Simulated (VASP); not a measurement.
Input of a VASP 6.6.1 run:

POSCAR

```
SnTe
1.0
    0.0000000000      3.5620997541      3.5620997541
    3.5620997541      0.0000000000      3.5620997541
    3.5620997541      3.5620997541      0.0000000000
Sn Te
1 1
Direct
    0.0000000000      0.0000000000      0.0000000000
    0.2500000000      0.2500000000      0.2500000000
```

Contents of INCAR.step1:

```
SYSTEM = SnTe
PREC = Accurate
ENCUT = 550
ISMEAR = -1
SIGMA = 0.03
LREAL = .False.
LASPH = .True.
NELM = 120
NBANDS = 17
GGA = PE
ALGO = Normal
EDIFF = 1E-5
LWAVE = .True.
LCHARG = .False.
GGA_COMPAT = .False.
```

Contents of INCAR.step2:

```
SYSTEM = SnTe
PREC = Accurate
ENCUT = 550
EDIFF = 1E-6
ISMEAR = -1
SIGMA = 0.03
LREAL = .False.
LASPH = .True.
NELM = 120
ALGO = Normal
ISIF = 2
LWAVE = .False.
LCHARG = .False.
METAGGA = R2SCAN
LMIXTAU = .True.
LUSE_VDW = .True.
IVDW_NL = 2
BPARAM = 11.95
CPARAM = 0.0093
NBANDS = 17
ISTART = 1
GGA_COMPAT = .False.
```

The input KPOINTS:

```
regular mesh
0
Gamma
  6 6 6
  0 0 0
```

Potentials or basis: VASP PAW PBE potentials, release 64 (Sn_d, Te).

Run with:

```console
$ cat potpaw_PBE.64/Sn_d/POTCAR potpaw_PBE.64/Te/POTCAR > POTCAR
$ cp INCAR.step1 INCAR
$ mpirun -np 1 vasp_std > vasp.out
$ cp INCAR.step2 INCAR
$ mpirun -np 1 vasp_std > vasp.out
```

**Question.** What does it give for the pressure?

**Answer.** 0.0 GPa.

**Question.** What does it give for the band gap on the k mesh?

**Answer.** 0.20 eV (least direct gap 0.80 eV).

Caveat: the structure was generated, so it needn't be the stable form of SnTe; semilocal functionals underestimate gaps, and a narrow one can read as zero; the PAW data sets were made with another functional, which shifts forces and pressure a little; spin-orbit coupling is left out, which moves the levels of the heavy elements. A k mesh can miss the band edges.

Run time: the VASP run behind this (2 atoms in its input) needed 3.4 min of wall time on one MPI rank of Intel Xeon (Emerald Rapids). The host was shared with other jobs.
